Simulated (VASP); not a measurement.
Here is a VASP 6.6.1 calculation.

File INCAR:

```
ALGO = Fast
EDIFF = 1E-6
EDIFFG = -0.01
ENCUT = 600
GGA = PE
IBRION = 2
ISIF = 3
ISMEAR = 0
LASPH = True
LCHARG = False
LREAL = False
LWAVE = False
NELM = 60
NSW = 100
PREC = Accurate
SIGMA = 0.1
```

The input KPOINTS:

```
k-points
0
Gamma
  12 12 6
```

File POSCAR:

```
Sr2Ga
1.0
    4.2259662677      0.0000000000      0.0000000000
   -2.1129831339      3.6597941434      0.0000000000
    0.0000000000      0.0000000000      7.9973152184
Sr Ga
2 1
Direct
    0.3333333333      0.6666666667      0.2717075050
    0.6666666667      0.3333333333      0.7282924950
    0.0000000000      0.0000000000      0.0000000000
```

Potentials or basis: VASP PAW PBE potentials, release 64 (Sr_sv, Ga_d).

Command:

```bash
$ cat potpaw_PBE.64/Sr_sv/POTCAR potpaw_PBE.64/Ga_d/POTCAR > POTCAR
$ mpirun -np 1 vasp_std > vasp.out
```

(1) Predict the space group after relaxing (to 0.1 Å).

(2) Estimate the relaxed cell.

Results:

(1) P-3m1 (No. 164).

(2) a = 4.202 Å, b = 4.202 Å, c = 8.145 Å, α = 90.00°, β = 90.00°, γ = 120.00°.

Time and hardware: the PBE cell relaxation behind this (3 atoms in its input) took 64 min on one MPI rank of virtual AMD Turin. The host was shared with other jobs.
